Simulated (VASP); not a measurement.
# Si7Ge (P1) in VASP: single point with PBEsol

Aim: the single point of Si7Ge with PBEsol.

Everything below comes from runs of VASP 6.6.1. Logs are shortened: lines on timing, memory, paths and dates and some standing lists are left out, and cuts for length are marked.

### Step 1. The cell of the first run

The typed cell holds 8 atoms: a = 5.546 Å, b = 5.360 Å, c = 5.498 Å, α = 92.60°, β = 89.76°, γ = 97.48°.

### Step 2. Single point, PBEsol

File INCAR:

```
PREC = Accurate
ENCUT = 500
EDIFF = 1E-6
ISMEAR = 0
SIGMA = 0.03
LREAL = F
LASPH = T
NELM = 120
ALGO = Normal
ISIF = 2
LWAVE = F
LCHARG = F
GGA = PS
NBANDS = 31
GGA_COMPAT = F
```

File KPOINTS:

```
regular mesh
0
Gamma
  6 6 6
```

File POSCAR:

```
Si7Ge
1.0
    5.5341746834     -0.3553613727      0.0075538135
   -0.3553613727      5.3472351020     -0.1232257547
    0.0075538135     -0.1232257547      5.4961207757
Si Ge
7 1
Direct
    0.2488063767      0.2524124904      0.2545386808
    0.0010414688      0.5002632889      0.5020632476
    0.4997923707      0.4986249037     -0.0027550320
    0.5012219444     -0.0000119276      0.4998286670
    0.7510857399      0.2527505378      0.7471662917
    0.7453235490      0.7475762144      0.2535298849
    0.2529593576      0.7473622436      0.7462473248
   -0.0002308071      0.0010222489     -0.0006190648
```

Potentials or basis: VASP PAW PBE potentials, release 64 (Si, Ge_d).

On the command line:

```bash
$ cat potpaw_PBE.64/Si/POTCAR potpaw_PBE.64/Ge_d/POTCAR > POTCAR
$ mpirun -np 1 vasp_std > vasp.out
```

OUTCAR:

```text
PREC = Accurate
   ENCUT = 500
   EDIFF = 1E-6
   ISMEAR = 0
   LREAL = F
   LASPH = T
   NELM = 120
   ISIF = 2
   GGA = PS

 ion  position               nearest neighbor table
   1  0.249  0.252  0.255-   8 2.25   3 2.31   2 2.41   4 2.51
   2  0.001  0.500  0.502-   7 2.21   5 2.27   1 2.41   6 2.51
   3  0.500  0.499  0.997-   6 2.23   1 2.31   5 2.42   7 2.49
   4  0.501  1.000  0.500-   5 2.23   7 2.29   6 2.41   1 2.51
   5  0.751  0.253  0.747-   4 2.23   2 2.27   3 2.42   8 2.51
   6  0.745  0.748  0.254-   3 2.23   8 2.33   4 2.41   2 2.51
   7  0.253  0.747  0.746-   2 2.21   4 2.29   8 2.46   3 2.49
   8  1.000  0.001  0.999-   1 2.25   6 2.33   7 2.46   5 2.51

  LATTYP: Found a triclinic cell.
 ALAT       =     5.3604467657
 B/A-ratio  =     1.0345364102
 C/A-ratio  =     1.0255688422
 COS(alpha) =     0.0041693538
 COS(beta)  =     0.0454328531
 COS(gamma) =     0.1301104445

  Lattice vectors:

 A1 = (   0.3553613727,  -5.3472351020,   0.1232257547)
 A2 = (   5.5341746834,  -0.3553613727,   0.0075538135)
 A3 = (   0.0075538135,  -0.1232257547,   5.4961207757)

Analysis of symmetry for initial positions (statically):
=====================================================================
 Subroutine PRICEL returns:
 Original cell was already a primitive cell.

 Routine SETGRP: Setting up the symmetry group for a
 triclinic supercell.

 Subroutine GETGRP returns: Found  1 space group operations
 (whereof  1 operations were pure point group operations)
 out of a pool of  2 trial point group operations.

The static configuration has the point symmetry C_1 .

Analysis of symmetry for dynamics (positions and initial velocities):
=====================================================================
 Subroutine PRICEL returns:
 Original cell was already a primitive cell.

 Routine SETGRP: Setting up the symmetry group for a
 triclinic supercell.

 Subroutine GETGRP returns: Found  1 space group operations
 (whereof  1 operations were pure point group operations)
 out of a pool of  2 trial point group operations.

The dynamic configuration has the point symmetry C_1 .

 Subroutine INISYM returns: Found  1 space group operations
 (whereof  1 operations are pure point group operations),
 and found     1 'primitive' translations

----------------------------------------------------------------------------------------

                                     Primitive cell

  volume of cell :     161.8664

  direct lattice vectors                    reciprocal lattice vectors
     5.534174683 -0.355361373  0.007553814     0.181469814  0.012060429  0.000020990
    -0.355361373  5.347235102 -0.123225755     0.012060429  0.187910744  0.004196476
     0.007553814 -0.123225755  5.496120776     0.000020990  0.004196476  0.182040569

  length of vectors
     5.545577354  5.360446766  5.497507183     0.181870140  0.188344132  0.182088934

  position of ions in fractional coordinates (direct lattice)
     0.248806377  0.252412490  0.254538681
     0.001041469  0.500263289  0.502063248
     0.499792371  0.498624904  0.997244968
     0.501221944  0.999988072  0.499828667
     0.751085740  0.252750538  0.747166292
     0.745323549  0.747576214  0.253529885
     0.252959358  0.747362244  0.746247325
     0.999769193  0.001022249  0.999380935

  ion indices of the primitive-cell ions
   primitive index   ion index
                 1           1
                 2           2
                 3           3
                 4           4
                 5           5
                 6           6
                 7           7
                 8           8

----------------------------------------------------------------------------------------

 KPOINTS: regular mesh

Automatic generation of k-mesh.
 Grid dimensions read from file:
 generate k-points for:    6    6    6

 Generating k-lattice:

  Cartesian coordinates                     Fractional coordinates (reciprocal lattice)
     0.030244969  0.002010071  0.000003498     0.166666667 -0.000000000  0.000000000
     0.002010071  0.031318457  0.000699413    -0.000000000  0.166666667  0.000000000
     0.000003498  0.000699413  0.030340095     0.000000000 -0.000000000  0.166666667

  Length of vectors
     0.030311690  0.031390689  0.030348156

  Shift w.r.t. Gamma in fractional coordinates (k-lattice)
     0.000000000  0.000000000  0.000000000

 Subroutine IBZKPT returns following result:
 ===========================================

 Found    112 irreducible k-points:

 Following reciprocal coordinates:
            Coordinates               Weight
  0.000000  0.000000  0.000000      1.000000
  0.166667 -0.000000  0.000000      2.000000
  0.333333 -0.000000 -0.000000      2.000000
  0.500000  0.000000 -0.000000      1.000000
  0.000000  0.166667  0.000000      2.000000
  0.166667  0.166667  0.000000      2.000000
[... 16 lines left out ...]
  0.333333 -0.000000  0.166667      2.000000
  0.500000  0.000000  0.166667      2.000000
 [... further k-points ...]
   k-points           NKPTS =    112   k-points in BZ     NKDIM =    112   number of bands    NBANDS=     31
   number of dos      NEDOS =    301   number of ions     NIONS =      8
   total plane-waves  NPLWV =  64000
   dimension x,y,z NGX =    40 NGY =   40 NGZ =   40
   dimension x,y,z NGXF=    80 NGYF=   80 NGZF=   80
   ions per type =               7   1
   NGX,Y,Z   is equivalent  to a cutoff of  11.99, 12.41, 12.10 a.u.
   NGXF,Y,Z  is equivalent  to a cutoff of  23.98, 24.81, 24.19 a.u.
 SYSTEM =  unknown system
   PREC   = accura    normal or accurate (medium, high low for compatibility)
   ISTART =      0    job   : 0-new  1-cont  2-samecut
   ICHARG =      2    charge: 1-file 2-atom 10-const
   ISPIN  =      1    spin polarized calculation?
   LNONCOLLINEAR =      F non collinear calculations
   LSORBIT =      F    spin-orbit coupling
   LASPH  =      T    aspherical Exc in radial PAW
   ENCUT  =  500.0 eV  36.75 Ry    6.06 a.u.  10.11  9.77 10.02*2*pi/ulx,y,z
   NELM   =    120;   NELMIN=  2; NELMDL= -5     # of ELM steps
   EDIFF  = 0.1E-05   stopping-criterion for ELM
   LREAL  =      F    real-space projection
   EDIFFG = 0.1E-04   stopping-criterion for IOM
   NSW    =      0    number of steps for IOM
   IBRION =     -1    ionic relax: 0-MD 1-quasi-New 2-CG
   NFREE  =      0    steps in history (QN), initial steepest desc. (CG)
   ISIF   =      2    stress and relaxation
   ISYM   =      2    0-nonsym 1-usesym 2-fastsym
   POTIM  = 0.5000    time-step for ionic-motion
   TEBEG  =    0.0;   TEEND  =   0.0 temperature during run
   PSTRESS=    0.0 pullay stress
   NELECT =      42.0000    total number of electrons
   NUPDOWN=      -1.0000    fix difference up-down
   EMIN   =  10.00;   EMAX   =-10.00  energy-range for DOS
   EFERMI =   0.00;   METHOD = LEGACY
   ISMEAR =     0;   SIGMA  =   0.03  broadening in eV -4-tet -1-fermi 0-gaus
   EFERMI_NEDOS =   21; number of points for ismear=-14 and -15
   IALGO  =     38    algorithm
   IMIX   =      4    mixing-type and parameters
     AMIX     =   0.40;   BMIX     =  1.00
     AMIX_MAG =   1.60;   BMIX_MAG =  1.00
  volume/ion in A,a.u.               =      20.23       136.54
  Fermi-wavevector in a.u.,A,eV,Ry     =   1.044173  1.973200 14.834388  1.090297
  Thomas-Fermi vector in A             =   2.178914
   LORBIT       =      0    0 simple, 1 ext, 2 COOP (PROOUT), +10 PAW based schemes
   GGA     = PS    functional components
   LHFCALC =     F    Hartree Fock is set to
   AEXX    =    0.0000 exact exchange contribution
   IVDW    =     0    specifies the selected vdW correction
   LEPSILON=     F    determine dielectric tensor
   LRPA    =     F    only Hartree local field effects (RPA)
 non-spin polarized calculation
 Gauss-broadening in eV      SIGMA  =   0.03
  energy-cutoff  :      500.00
  volume of cell :      161.87
 maximum number of plane-waves:      4128
   NGX = 21   NGY = 19   NGZ = 21

 number of electron      42.0000011 magnetization

 Free energy of the ion-electron system (eV)
  ---------------------------------------------------
  ext. energy  EPLUGINS =         0.00000000
  ---------------------------------------------------
  free energy    TOTEN  =       -44.10209782 eV

  energy without entropy =      -44.10198855  energy(sigma->0) =      -44.10204318

 E-fermi :   5.8363     XC(G=0):  -9.6594

 val. band max:        5.8055234244   @ k =   0.0000  -0.0000   0.1667
 cond. band min:       5.8671178030   @ k =  -0.1667   0.1667  -0.0000
 fundamental gap:      0.0615943787
 Fermi energy:         5.8363205740

 k-point     1 :       0.0000    0.0000    0.0000
  band No.  band energies     occupation
      1     -18.4453      2.00000
      2     -18.4337      2.00000
      3     -18.4300      2.00000
      4     -18.4074      2.00000
      5     -18.4035      2.00000
      6      -6.4826      2.00000
[... 23 lines left out ...]
     30       9.0553      0.00000
     31      10.0670      0.00000

 k-point     2 :       0.1667   -0.0000    0.0000
  band No.  band energies     occupation
      1     -18.4453      2.00000
      2     -18.4337      2.00000
      3     -18.4300      2.00000
      4     -18.4074      2.00000
      5     -18.4035      2.00000
      6      -6.3642      2.00000
[... 23 lines left out ...]
     30       9.1668      0.00000
     31      10.5451      0.00000

 k-point     3 :       0.3333   -0.0000   -0.0000
  band No.  band energies     occupation
      1     -18.4453      2.00000
      2     -18.4337      2.00000
      3     -18.4300      2.00000
      4     -18.4073      2.00000
      5     -18.4035      2.00000
      6      -6.0133      2.00000
[... 23 lines left out ...]
     30       9.7898      0.00000
     31      10.7410      0.00000

 k-point     4 :       0.5000    0.0000   -0.0000
  band No.  band energies     occupation
      1     -18.4453      2.00000
      2     -18.4337      2.00000
      3     -18.4300      2.00000
      4     -18.4073      2.00000
      5     -18.4035      2.00000
      6      -5.5430      2.00000
[... 23 lines left out ...]
     30      10.0208      0.00000
     31      10.0242      0.00000

 k-point     5 :       0.0000    0.1667    0.0000
  band No.  band energies     occupation
      1     -18.4453      2.00000
      2     -18.4337      2.00000
      3     -18.4300      2.00000
      4     -18.4073      2.00000
      5     -18.4035      2.00000
      6      -6.3563      2.00000
[... 23 lines left out ...]
     30       9.1823      0.00000
     31      10.5372      0.00000
[... 542 lines left out ...]
     30       9.4258      0.00000
     31      10.2141      0.00000

 k-point    22 :       0.1667    0.0000    0.1667
  band No.  band energies     occupation
      1     -18.4453      2.00000
      2     -18.4337      2.00000
      3     -18.4300      2.00000
      4     -18.4074      2.00000
      5     -18.4035      2.00000
      6      -6.2487      2.00000
[... 23 lines left out ...]
     30       9.1696      0.00000
     31      10.6854      0.00000

 k-point    23 :       0.3333   -0.0000    0.1667
  band No.  band energies     occupation
      1     -18.4453      2.00000
      2     -18.4337      2.00000
      3     -18.4300      2.00000
      4     -18.4073      2.00000
      5     -18.4035      2.00000
      6      -5.9022      2.00000
[... 23 lines left out ...]
     30       9.9193      0.00000
     31      10.7345      0.00000

 k-point    24 :       0.5000    0.0000    0.1667
  band No.  band energies     occupation
      1     -18.4453      2.00000
      2     -18.4337      2.00000
      3     -18.4300      2.00000
      4     -18.4073      2.00000
      5     -18.4035      2.00000
      6      -5.4383      2.00000
[... 23 lines left out ...]
     30       9.9325      0.00000
     31      10.1044      0.00000

 [... further k-points ...]

------------------------ aborting loop because EDIFF is reached ----------------------------------------

  FORCE on cell =-STRESS in cart. coord.  units (eV):
  Direction    XX          YY          ZZ          XY          YZ          ZX
  --------------------------------------------------------------------------------------
  -------------------------------------------------------------------------------------
  Total        1.2718839      4.1423160      1.3285453     13.3056006      4.9414660      1.0746182
  in kB       12.5892933     41.0012503     13.1501359    131.7007842     48.9113548     10.6367286
  external PRESSURE =      22.2468932 kB  Pullay stress =       0.0000000 kB

 VOLUME and BASIS-vectors are now :
 -----------------------------------------------------------------------------
  energy-cutoff  :      500.00
  volume of cell :      161.87
      direct lattice vectors                 reciprocal lattice vectors
     5.534174683 -0.355361373  0.007553814     0.181469814  0.012060429  0.000020990
    -0.355361373  5.347235102 -0.123225755     0.012060429  0.187910744  0.004196476
     0.007553814 -0.123225755  5.496120776     0.000020990  0.004196476  0.182040569

 POSITION                                       TOTAL-FORCE (eV/Angst)
 -----------------------------------------------------------------------------------
      1.28916      1.22993      1.36975         0.797920      0.368677      1.185865
     -0.16822      2.61279      2.69776        -0.576990     -0.164762     -1.554711
      2.59628      2.36577      5.42331        -0.491527     -0.262705     -1.045344
      2.42227      5.10746      2.62768        -0.513920     -0.150927     -1.291277
      4.07247      0.99254      4.08104         0.215588      0.164614      1.379464
      3.86101      3.70137      1.30694         0.502205      0.130140      1.136883
      1.13997      3.81447      4.01128         0.587708      0.346177      1.492264
      5.54008     -0.47296      5.50014        -0.520984     -0.431214     -1.303143
 -----------------------------------------------------------------------------------
    total drift:                                0.000163      0.000185      0.000314

  FREE ENERGIE OF THE ION-ELECTRON SYSTEM (eV)
  ---------------------------------------------------
  free  energy   TOTEN  =       -44.1020978160 eV

  energy  without entropy=      -44.1019885527  energy(sigma->0) =      -44.10204318
```

It took 6 min on 1 thread of Oxide Virtual Turin-like, shared host; peak memory 0.5 GiB.

Results:

- Free energy: -44.1021 eV
- Pressure: 2.2 GPa
- Largest force: 1.666 eV/Å
- Band gap on the k mesh: zero (bands 21 and 22 overlap by 0.06 eV)

Forces on the atoms (eV/Å):
```
Si   0.798  0.369  1.186
Si  -0.577 -0.165 -1.555
Si  -0.492 -0.263 -1.045
Si  -0.514 -0.151 -1.291
Si   0.216  0.165  1.379
Si   0.502  0.130  1.137
Si   0.588  0.346  1.492
Ge  -0.521 -0.431 -1.303
```

Levels at points of the mesh, in eV from the Fermi level:
```csv
k point,band 17,band 18,band 19,band 20,band 21,band 22,band 23,band 24,band 25,band 26
"(0.00, 0.00, 0.00)",-2.66,-2.20,-0.40,-0.24,-0.15,0.15,0.19,0.39,0.44,0.85
"(0.50, 0.00, 0.00)",-3.69,-2.25,-2.20,-1.85,-1.76,1.01,1.16,2.83,2.87,3.09
"(0.00, 0.50, 0.00)",-3.44,-2.29,-2.27,-2.21,-2.14,0.73,0.90,2.85,2.88,3.37
"(0.50, 0.50, 0.00)",-3.84,-1.73,-1.64,-1.13,-0.86,1.75,1.88,2.68,2.98,3.82
"(0.00, 0.00, 0.50)",-3.84,-2.65,-2.55,-1.47,-1.21,0.88,1.05,2.97,3.16,3.73
"(0.50, 0.00, 0.50)",-3.74,-1.76,-1.62,-1.61,-1.54,1.75,1.83,1.86,2.08,3.92
"(0.00, 0.50, 0.50)",-3.91,-1.53,-1.44,-1.30,-1.21,2.02,2.07,2.35,2.49,3.91
"(0.50, 0.50, 0.50)",-1.32,-1.29,-1.07,-0.96,-0.69,0.36,0.71,1.27,1.84,2.55
```

Caveat: semilocal functionals underestimate gaps, and a narrow one can read as zero; the PAW data sets were made with another functional, which shifts forces and pressure a little.

The gap in the log of VASP goes by the Fermi energy; the results here count the filled bands.